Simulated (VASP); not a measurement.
# Fe (P6_3/mmc) in VASP: further runs

The runs below take Fe through single point, with BLYP.

All numbers are computed with VASP 6.6.1; they aren't measurements. Logs are shortened: lines on timing, memory, paths and dates and some standing lists are left out, and cuts for length are marked.

## 1. The cell of the first run

Symmetry: P6_3/mmc, No. 194, hexagonal system. Conventional cell: a = 2.529 Å, b = 2.529 Å, c = 3.989 Å, α = 90.00°, β = 90.00°, γ = 120.00°. Within 3.3 Å of Fe (site symmetry -6m2) lie 12 Fe at 2.47 to 2.53 Å.

This isn't the form of Fe at room conditions, which is bcc.

## 2. Single point, BLYP (11.05 Å³/atom)

Input file INCAR:

```
SYSTEM = Fe
  AGGAC = 1.0
  AGGAX = 1.0
  ALDAC = 0.0
  ALDAX = 1.0
  ALGO = Normal
  EDIFF = 1E-7
  ENCUT = 520
  GGA = B5
  ISIF = 2
  ISMEAR = -1
  LASPH = .TRUE.
  LCHARG = .FALSE.
  LREAL = .FALSE.
  LWAVE = .FALSE.
  NBANDS = 15
  NELM = 80
  PREC = Accurate
  SIGMA = 0.1
```

Input file KPOINTS:

```
k-points
0
G
  16 16 9
  0 0 0
```

Input file POSCAR:

```
Fe
1.0
    2.5293655940      0.0000000000      0.0000000000
   -1.2646827970      2.1904948598      0.0000000000
    0.0000000000      0.0000000000      3.9888660711
Fe
2
Direct
    0.3333333333      0.6666666667      0.2500000000
    0.6666666667      0.3333333333      0.7500000000
```

Potentials or basis: VASP PAW PBE potentials, release 64 (Fe).

On the command line:

```sh
cat potpaw_PBE.64/Fe/POTCAR > POTCAR
mpirun -np 1 vasp_std > vasp.out
```

OUTCAR:

```text
SYSTEM = Fe
   EDIFF = 1E-7
   ENCUT = 520
   GGA = B5
   ISIF = 2
   ISMEAR = -1
   LASPH = .TRUE.
   LREAL = .FALSE.
   NELM = 80
   PREC = Accurate

 ion  position               nearest neighbor table
   1  0.333  0.667  0.250-   2 2.47   2 2.47   2 2.47   2 2.47   2 2.47   2 2.47
   2  0.667  0.333  0.750-   1 2.47   1 2.47   1 2.47   1 2.47   1 2.47   1 2.47

  LATTYP: Found a hexagonal cell.
 ALAT       =     2.5293655940
 C/A-ratio  =     1.5770223492

  Lattice vectors:

 A1 = (   2.5293655940,   0.0000000000,   0.0000000000)
 A2 = (  -1.2646827970,   2.1904948598,   0.0000000000)
 A3 = (   0.0000000000,   0.0000000000,   3.9888660711)

Analysis of symmetry for initial positions (statically):
=====================================================================
 Subroutine PRICEL returns:
 Original cell was already a primitive cell.

 Routine SETGRP: Setting up the symmetry group for a
 hexagonal supercell.

 Subroutine GETGRP returns: Found 24 space group operations
 (whereof 12 operations were pure point group operations)
 out of a pool of 24 trial point group operations.

The static configuration has the point symmetry D_3d.
 The point group associated with its full space group is D_6h.

Analysis of symmetry for dynamics (positions and initial velocities):
=====================================================================
 Subroutine PRICEL returns:
 Original cell was already a primitive cell.

 Routine SETGRP: Setting up the symmetry group for a
 hexagonal supercell.

 Subroutine GETGRP returns: Found 24 space group operations
 (whereof 12 operations were pure point group operations)
 out of a pool of 24 trial point group operations.

The dynamic configuration has the point symmetry D_3d.
 The point group associated with its full space group is D_6h.

 Subroutine INISYM returns: Found 24 space group operations
 (whereof 12 operations are pure point group operations),
 and found     1 'primitive' translations

----------------------------------------------------------------------------------------

                                     Primitive cell

  volume of cell :      22.1006

  direct lattice vectors                    reciprocal lattice vectors
     2.529365594  0.000000000  0.000000000     0.395356054  0.228258924  0.000000000
    -1.264682797  2.190494860  0.000000000     0.000000000  0.456517848  0.000000000
     0.000000000  0.000000000  3.988866071     0.000000000  0.000000000  0.250697813

  length of vectors
     2.529365594  2.529365594  3.988866071     0.456517848  0.456517848  0.250697813

  position of ions in fractional coordinates (direct lattice)
     0.333333333  0.666666667  0.250000000
     0.666666667  0.333333333  0.750000000

  ion indices of the primitive-cell ions
   primitive index   ion index
                 1           1
                 2           2

----------------------------------------------------------------------------------------

 KPOINTS: k-points

Automatic generation of k-mesh.
 Grid dimensions read from file:
 generate k-points for:   16   16    9

 Generating k-lattice:

  Cartesian coordinates                     Fractional coordinates (reciprocal lattice)
     0.024709753  0.014266183  0.000000000     0.062500000 -0.000000000  0.000000000
     0.000000000  0.028532366  0.000000000     0.000000000  0.062500000  0.000000000
     0.000000000  0.000000000  0.027855313     0.000000000  0.000000000  0.111111111

  Length of vectors
     0.028532366  0.028532366  0.027855313

  Shift w.r.t. Gamma in fractional coordinates (k-lattice)
     0.000000000  0.000000000  0.000000000

 Subroutine IBZKPT returns following result:
 ===========================================

 Found    150 irreducible k-points:

 Following reciprocal coordinates:
            Coordinates               Weight
  0.000000  0.000000  0.000000      1.000000
  0.062500 -0.000000  0.000000      6.000000
  0.125000 -0.000000  0.000000      6.000000
  0.187500  0.000000  0.000000      6.000000
  0.250000 -0.000000  0.000000      6.000000
  0.312500 -0.000000  0.000000      6.000000
[... 16 lines left out ...]
  0.187500  0.187500  0.000000      6.000000
  0.250000  0.187500  0.000000     12.000000
 [... further k-points ...]
   k-points           NKPTS =    150   k-points in BZ     NKDIM =    150   number of bands    NBANDS=     15
   number of dos      NEDOS =    301   number of ions     NIONS =      2
   total plane-waves  NPLWV =  12000
   dimension x,y,z NGX =    20 NGY =   20 NGZ =   30
   dimension x,y,z NGXF=    40 NGYF=   40 NGZF=   60
   ions per type =               2
   NGX,Y,Z   is equivalent  to a cutoff of  13.15, 13.15, 12.50 a.u.
   NGXF,Y,Z  is equivalent  to a cutoff of  26.29, 26.29, 25.01 a.u.
 SYSTEM =  Fe
   PREC   = accura    normal or accurate (medium, high low for compatibility)
   ISTART =      0    job   : 0-new  1-cont  2-samecut
   ICHARG =      2    charge: 1-file 2-atom 10-const
   ISPIN  =      1    spin polarized calculation?
   LNONCOLLINEAR =      F non collinear calculations
   LSORBIT =      F    spin-orbit coupling
   LASPH  =      T    aspherical Exc in radial PAW
   ENCUT  =  520.0 eV  38.22 Ry    6.18 a.u.   4.70  4.70  7.42*2*pi/ulx,y,z
   NELM   =     80;   NELMIN=  2; NELMDL= -5     # of ELM steps
   EDIFF  = 0.1E-06   stopping-criterion for ELM
   LREAL  =      F    real-space projection
   EDIFFG = 0.1E-05   stopping-criterion for IOM
   NSW    =      0    number of steps for IOM
   IBRION =     -1    ionic relax: 0-MD 1-quasi-New 2-CG
   NFREE  =      0    steps in history (QN), initial steepest desc. (CG)
   ISIF   =      2    stress and relaxation
   ISYM   =      2    0-nonsym 1-usesym 2-fastsym
   POTIM  = 0.5000    time-step for ionic-motion
   TEBEG  =    0.0;   TEEND  =   0.0 temperature during run
   PSTRESS=    0.0 pullay stress
   NELECT =      16.0000    total number of electrons
   NUPDOWN=      -1.0000    fix difference up-down
   EMIN   =  10.00;   EMAX   =-10.00  energy-range for DOS
   EFERMI =   0.00;   METHOD = LEGACY
   ISMEAR =    -1;   SIGMA  =   0.10  broadening in eV -4-tet -1-fermi 0-gaus
   EFERMI_NEDOS =   21; number of points for ismear=-14 and -15
   IALGO  =     38    algorithm
   IMIX   =      4    mixing-type and parameters
     AMIX     =   0.40;   BMIX     =  1.00
     AMIX_MAG =   1.60;   BMIX_MAG =  1.00
  volume/ion in A,a.u.               =      11.05        74.57
  Fermi-wavevector in a.u.,A,eV,Ry     =   1.469988  2.777874 29.400341  2.160864
  Thomas-Fermi vector in A             =   2.585299
   LORBIT       =      0    0 simple, 1 ext, 2 COOP (PROOUT), +10 PAW based schemes
   GGA     = B5    functional components
   LHFCALC =     F    Hartree Fock is set to
   AEXX    =    0.0000 exact exchange contribution
   IVDW    =     0    specifies the selected vdW correction
   LEPSILON=     F    determine dielectric tensor
   LRPA    =     F    only Hartree local field effects (RPA)
 non-spin polarized calculation
  energy-cutoff  :      520.00
  volume of cell :       22.10
 maximum number of plane-waves:       608
 NGX is ok and might be reduce to    20
   NGX =  9   NGY =  9   NGZ = 15

 number of electron      16.0000009 magnetization

 Free energy of the ion-electron system (eV)
  ---------------------------------------------------
  ext. energy  EPLUGINS =         0.00000000
  ---------------------------------------------------
  free energy    TOTEN  =       -14.13149672 eV

  energy without entropy =      -14.03175516  energy(sigma->0) =      -14.08162594

 E-fermi :   6.5017     XC(G=0): -12.6957

 val. band max:        6.4944457795   @ k =   0.4375   0.0625   0.3333
 cond. band min:       6.5069391233   @ k =   0.1250   0.0625   0.3333
 fundamental gap:      0.0124933438
 Fermi energy:         6.5016765443

 k-point     1 :       0.0000    0.0000    0.0000
  band No.  band energies     occupation
      1      -1.7536      2.00000
      2       2.0922      2.00000
      3       5.0379      2.00000
      4       5.0379      2.00000
      5       5.1602      2.00000
      6       5.4458      1.99995
      7       5.4458      1.99995
      8       5.7288      1.99912
      9       5.7288      1.99912
     10       7.1329      0.00362
     11       7.1329      0.00362
     12       7.3218      0.00055
     13      14.5985      0.00000
     14      28.1251      0.00000
     15      31.1103      0.00000

 k-point     2 :       0.0625   -0.0000    0.0000
  band No.  band energies     occupation
      1      -1.6174      2.00000
      2       2.1792      2.00000
      3       4.8650      2.00000
      4       5.1106      2.00000
      5       5.3065      1.99999
      6       5.4114      1.99996
      7       5.5092      1.99990
      8       5.6439      1.99962
      9       5.6795      1.99946
     10       6.3203      1.71958
     11       7.1566      0.00286
     12       8.3041      0.00000
     13      14.6109      0.00000
     14      27.3468      0.00000
     15      29.3001      0.00000

 k-point     3 :       0.1250   -0.0000    0.0000
  band No.  band energies     occupation
      1      -1.2175      2.00000
      2       2.4169      2.00000
      3       4.6076      2.00000
      4       5.1944      2.00000
      5       5.2939      1.99999
      6       5.3219      1.99998
      7       5.5370      1.99987
      8       5.5486      1.99985
      9       5.6928      1.99939
     10       5.8417      1.99728
     11       7.2151      0.00159
     12       9.4903      0.00000
     13      14.6541      0.00000
     14      24.9914      0.00000
     15      27.8386      0.00000

 k-point     4 :       0.1875    0.0000    0.0000
  band No.  band energies     occupation
      1      -0.5818      2.00000
      2       2.7241      2.00000
      3       4.3473      2.00000
      4       4.5292      2.00000
      5       5.1736      2.00000
      6       5.3717      1.99998
      7       5.6510      1.99960
      8       5.6613      1.99955
      9       5.8104      1.99801
     10       5.9763      1.98960
     11       7.2845      0.00080
     12      10.7766      0.00000
     13      14.7414      0.00000
     14      22.3036      0.00000
     15      26.1432      0.00000
[... 307 lines left out ...]
 k-point    22 :       0.4375    0.1250    0.0000
  band No.  band energies     occupation
      1       2.7416      2.00000
      2       2.7497      2.00000
      3       2.9090      2.00000
      4       4.4231      2.00000
      5       4.6896      2.00000
      6       5.0918      2.00000
      7       5.6155      1.99972
      8       7.2156      0.00159
      9       7.2674      0.00094
     10       7.3795      0.00031
     11       9.5355      0.00000
     12      11.2910      0.00000
     13      17.7666      0.00000
     14      18.1829      0.00000
     15      18.7253      0.00000

 k-point    23 :       0.1875    0.1875    0.0000
  band No.  band energies     occupation
      1       1.3811      2.00000
      2       3.3241      2.00000
      3       3.4913      2.00000
      4       3.6793      2.00000
      5       4.7716      2.00000
      6       5.2144      1.99999
      7       5.4673      1.99994
      8       6.1662      1.93250
      9       6.7500      0.15408
     10       7.2764      0.00086
     11       7.3208      0.00055
     12      13.9553      0.00000
     13      15.2756      0.00000
     14      18.6727      0.00000
     15      19.1735      0.00000

 k-point    24 :       0.2500    0.1875    0.0000
  band No.  band energies     occupation
      1       2.1713      2.00000
      2       3.2299      2.00000
      3       3.2829      2.00000
      4       3.6622      2.00000
      5       4.6648      2.00000
      6       5.3058      1.99999
      7       5.3734      1.99997
      8       6.4094      1.43111
      9       7.0933      0.00537
     10       7.3205      0.00056
     11       7.9537      0.00000
     12      15.2006      0.00000
     13      15.3470      0.00000
     14      17.0362      0.00000
     15      18.2640      0.00000

 [... further k-points ...]

------------------------ aborting loop because EDIFF is reached ----------------------------------------

  FORCE on cell =-STRESS in cart. coord.  units (eV):
  Direction    XX          YY          ZZ          XY          YZ          ZX
  --------------------------------------------------------------------------------------
  -------------------------------------------------------------------------------------
  Total       -1.2190487     -1.2190487     -1.2786739      0.0000000     -0.0000000      0.0000000
  in kB      -88.3747771    -88.3747771    -92.6972980      0.0000000     -0.0000000      0.0000000
  external PRESSURE =     -89.8156174 kB  Pullay stress =       0.0000000 kB

 VOLUME and BASIS-vectors are now :
 -----------------------------------------------------------------------------
  energy-cutoff  :      520.00
  volume of cell :       22.10
      direct lattice vectors                 reciprocal lattice vectors
     2.529365594  0.000000000  0.000000000     0.395356054  0.228258924  0.000000000
    -1.264682797  2.190494860  0.000000000     0.000000000  0.456517848  0.000000000
     0.000000000  0.000000000  3.988866071     0.000000000  0.000000000  0.250697813

 POSITION                                       TOTAL-FORCE (eV/Angst)
 -----------------------------------------------------------------------------------
     -0.00000      1.46033      0.99722         0.000000      0.000000      0.000000
      1.26468      0.73016      2.99165        -0.000000     -0.000000      0.000000
 -----------------------------------------------------------------------------------
    total drift:                               -0.000000      0.000000     -0.000000

  FREE ENERGIE OF THE ION-ELECTRON SYSTEM (eV)
  ---------------------------------------------------
  free  energy   TOTEN  =       -14.1314967216 eV

  energy  without entropy=      -14.0317551637  energy(sigma->0) =      -14.08162594
```

Run time: 31 s. Hardware: 1 thread of Intel Xeon 6975P-C (Granite Rapids), shared host; peak memory 0.16 GiB.

What came out:

| Quantity | Value |
| --- | --- |
| Free energy | -14.1315 eV |
| Pressure | -9.0 GPa |
| Band gap on the k mesh | zero (bands 8 and 9 overlap by 1.66 eV) |

Levels at points of the mesh, in eV from the Fermi level:
| k point | band 4 | band 5 | band 6 | band 7 | band 8 | band 9 | band 10 | band 11 | band 12 | band 13 |
| --- | --- | --- | --- | --- | --- | --- | --- | --- | --- | --- |
| (0.00, 0.00, 0.00) | -1.46 | -1.34 | -1.06 | -1.06 | -0.77 | -0.77 | 0.63 | 0.63 | 0.82 | 8.10 |
| (0.50, 0.00, 0.00) | -1.75 | -1.73 | -1.33 | -0.93 | 0.71 | 0.92 | 0.95 | 2.52 | 4.47 | 10.72 |

Caveat: the cell stands under tension; the PAW data sets were made with another functional, which shifts forces and pressure a little; the run has no spin polarisation.

## 3. Single point, BLYP (11.48 Å³/atom)

This run uses another cell than the first one, of 11.48 Å³/atom.

Input file INCAR:

```
PREC = Accurate ; ENCUT = 520
EDIFF = 1E-7 ; ISMEAR = -1
SIGMA = 0.1 ; LREAL = False
LASPH = True ; NELM = 100
ALGO = Normal ; ISIF = 2
LWAVE = False ; LCHARG = True
GGA = B5 ; ALDAX = 1.0
AGGAX = 1.0 ; AGGAC = 1.0
ALDAC = 0.0 ; LELF = True
LVHAR = True ; NBANDS = 15
```

Input file KPOINTS:

```
Automatic mesh
0
Gamma
  16 16 9
```

Input file POSCAR:

```
Fe
1.0
    2.5613862792      0.0000000000      0.0000000000
   -1.2806931396      2.2182255867      0.0000000000
    0.0000000000      0.0000000000      4.0393634074
Fe
2
Direct
    0.3333333333      0.6666666667      0.2500000000
    0.6666666667      0.3333333333      0.7500000000
```

Potentials or basis: VASP PAW PBE potentials, release 64 (Fe).

On the command line:

```sh
cat potpaw_PBE.64/Fe/POTCAR > POTCAR
mpirun -np 1 vasp_std > vasp.out
```

Run time: 30 s. Hardware: 1 thread of Intel Xeon 6975P-C (Granite Rapids), shared host; peak memory 0.16 GiB.

Results (log left out):

```
Free energy            : -14.0641 eV
Pressure               : -16.2 GPa
Band gap on the k mesh : zero (bands 8 and 9 overlap by 1.57 eV)
```

Stress tensor (GPa, compression positive):
```
-15.91   0.00   0.00
  0.00 -15.91   0.00
  0.00   0.00 -16.69
```

Levels at points of the mesh, in eV from the Fermi level:
| k point | band 4 | band 5 | band 6 | band 7 | band 8 | band 9 | band 10 | band 11 | band 12 | band 13 |
| --- | --- | --- | --- | --- | --- | --- | --- | --- | --- | --- |
| (0.00, 0.00, 0.00) | -1.38 | -1.27 | -1.00 | -1.00 | -0.73 | -0.73 | 0.60 | 0.60 | 0.82 | 7.75 |
| (0.50, 0.00, 0.00) | -1.66 | -1.65 | -1.26 | -0.88 | 0.67 | 0.86 | 0.90 | 2.41 | 4.27 | 10.40 |

Caveat: the cell stands under tension; the PAW data sets were made with another functional, which shifts forces and pressure a little; the run has no spin polarisation. Spin polarisation is off, so any magnetic state and its effect on volume and gap are missing.

(Part 1 of 2 ends here.)
